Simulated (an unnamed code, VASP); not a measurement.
## Two plane-wave programs on MgO

Contents of POSCAR:

```
MgO
1.0
    0.0000000000      2.1070840251      2.1070840251
    2.1070840251      0.0000000000      2.1070840251
    2.1070840251      2.1070840251      0.0000000000
Mg O
1 1
Direct
    0.0000000000      0.0000000000      0.0000000000
    0.5000000000      0.5000000000      0.5000000000
```

INCAR.step1

```
SYSTEM = MgO
  ALGO = Normal
  EDIFF = 1E-5
  ENCUT = 920
  GGA = PE
  GGA_COMPAT = .FALSE.
  ISMEAR = 0
  LASPH = .TRUE.
  LCHARG = .FALSE.
  LREAL = .FALSE.
  LWAVE = .TRUE.
  NBANDS = 15
  NELM = 120
  PREC = Accurate
  SIGMA = 0.02
```

The input INCAR.step2:

```
SYSTEM = MgO
  ALGO = Normal
  EDIFF = 1E-6
  ENCUT = 920
  GGA_COMPAT = .FALSE.
  ISIF = 2
  ISMEAR = 0
  ISTART = 1
  LASPH = .TRUE.
  LCHARG = .FALSE.
  LMIXTAU = .TRUE.
  LREAL = .FALSE.
  LWAVE = .FALSE.
  METAGGA = R2SCAN
  NBANDS = 15
  NELM = 120
  PREC = Accurate
  SIGMA = 0.02
```

File KPOINTS:

```
k-points
0
G
  10 10 10
  0 0 0
```

Input for the unnamed code:

```yaml
crystal:
  lattice:
    - [0.0, 2.1070840251, 2.1070840251]
    - [2.1070840251, 0.0, 2.1070840251]
    - [2.1070840251, 2.1070840251, 0.0]
  atoms:
    - { symbol: Mg, position: [0.0, 0.0, 0.0] }
    - { symbol: O, position: [0.5, 0.5, 0.5] }
basis:
  ecutwfc: 500
kpoints:
  mp_grid: { grid: [10, 10, 10] }
hamiltonian:
  xc: r2scan
scf:
  occupations: { method: gaussian, width: 0.02 }
output:
  forces: true
  stress: true
  eigenvalues: true
```

Alike in both runs: task single point; functional r2SCAN; k mesh 10 × 10 × 10; occupations gaussian, width 0.02 eV; no spin polarisation.

|  | VASP | unnamed code |
| --- | --- | --- |
| version | VASP 6.6.1 | unnamed code |
| potentials or method | VASP PAW PBE potentials, release 64 (Mg_sv, O) | scalar-relativistic, plane waves, PAW |
| plane-wave cutoff (eV) | 920 | 500 |
| valence electrons in the cell | 16 | 16 |

```tsv
	VASP	unnamed code	unnamed code less VASP
gap on the k mesh at the Fermi level (eV)	5.63	5.61	-0.017
least direct gap on the mesh (eV)	5.63	5.61	-0.017
pressure (GPa)	-0.7	-1.1	-0.48
```

VASP's potentials were made for PBE, not for r2SCAN.

Time and hardware:

- unnamed code: 0.65 s of wall time on 2 threads of an Intel Xeon 6975P-C (Granite Rapids), started by `dft run input.yaml --threads 2 --pin off --max-ram 5120MiB --backend cpu --events-out ev --progress --plain --runs-dir out`.

Each run was timed once on a host shared with other jobs, which can slow it. A run may also have computed things that aren't shown. The unnamed code was a development build. These times show the scale of the cost.
